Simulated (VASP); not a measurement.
Set up this calculation in VASP 6.6.1, as the native input.

```
Task                   : single point
Functional             : PBE
Potentials or basis    : VASP PAW PBE potentials, release 64 (Sc_sv, Al)
Cutoff                 : 520 eV
k mesh                 : 10 × 10 × 10
Occupations            : gaussian, width 0.1 eV
Spin                   : no spin polarisation
Dipole correction      : no
Further INCAR settings : ALGO = Normal; EDIFF = 1e-06; NBANDS = 18
```

The structure of ScAl3 lies in POSCAR:

```
ScAl3
1.0
    4.2323514103      0.0000000000      0.0000000000
    0.0000000000      4.2323514103      0.0000000000
    0.0000000000      0.0000000000      4.2323514103
Sc Al
1 3
Direct
    0.0000000000      0.0000000000      0.0000000000
    0.5000000000      0.0000000000      0.5000000000
    0.0000000000      0.5000000000      0.5000000000
    0.5000000000      0.5000000000      0.0000000000
```

This cell differs from its parent crystal: strained.

The input as run:

INCAR

```
PREC = Accurate ; ENCUT = 520
EDIFF = 1E-6 ; ISMEAR = 0
SIGMA = 0.1 ; LREAL = F
LASPH = T ; NELM = 80
ALGO = Normal ; ISIF = 2
LWAVE = F ; LCHARG = F
GGA = PE ; NBANDS = 18
```

KPOINTS

```
Automatic mesh
0
Gamma
  10 10 10
```

Potentials or basis: VASP PAW PBE potentials, release 64 (Sc_sv, Al).

Command:

```console
$ cat potpaw_PBE.64/Sc_sv/POTCAR potpaw_PBE.64/Al/POTCAR > POTCAR
$ mpirun -np 1 vasp_std > vasp.out
```

It gave:

```yaml
Pressure: -6.5 GPa
Band_gap_on_the_k_mesh: zero (bands 10 and 11 overlap by 3.50 eV)
```

Caveat: the cell differs from its parent crystal (strained); the cell stands under tension.

Wall time 68 s on 1 thread of AMD EPYC 7R13 Processor (Zen 3), with other jobs on the host, peak memory 0.18 GiB.
